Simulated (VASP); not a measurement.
Runs of VASP 6.6.1 on AlNi3. The structure is that of space group I4/mmm (No. 139), or close to it. The cells are those of the table. 

```tsv
cell	further INCAR settings	gap on the mesh (eV)	pressure (GPa)
a = 4.030, b = 4.030, c = 3.834 Å, angles 61.6, 61.6, 56.8°, 4 atoms	ALGO = Fast; EDIFF = 1e-07; NBANDS = 24	none	0.1
a = 3.910, b = 3.910, c = 4.069 Å, angles 58.6, 58.6, 62.7°, 4 atoms	ALGO = Fast; EDIFF = 1e-06; NBANDS = 24	none	(a)
a = 3.855, b = 3.855, c = 4.299 Å, angles 56.1, 56.1, 67.8°, 4 atoms	ALGO = Fast; EDIFF = 1e-06; NBANDS = 24	none	4.5
a = 4.205, b = 4.205, c = 3.626 Å, angles 64.5, 64.5, 51.1°, 4 atoms	ALGO = Fast; EDIFF = 1e-07; NBANDS = 24	none	0.0
```

Alike in all rows: task single point; level PBEsol; potentials or basis VASP PAW PBE potentials, release 64 (Al, Ni); no spin polarisation; k mesh 16 × 16 × 16; cutoff (eV) 520; smearing gaussian 0.15 eV.

Q: Estimate the missing entries.

A: (a) 0.4.

Caveats: the PAW data sets were made with another functional, which shifts forces and pressure a little; the stress differs along the axes, from -5 to 24 GPa (at least some runs).

A gap of «none» marks levels without a gap at the run's occupations.

Run times: 4 timed runs behind this (PBEsol single point; inputs of 4 atoms) took 3 to 4.2 min of wall time each, on one MPI rank of Intel Xeon 6975P-C (Granite Rapids). Launch command: `mpirun -np 1 vasp_std > vasp.out`. The hosts were shared, so the times are rough.
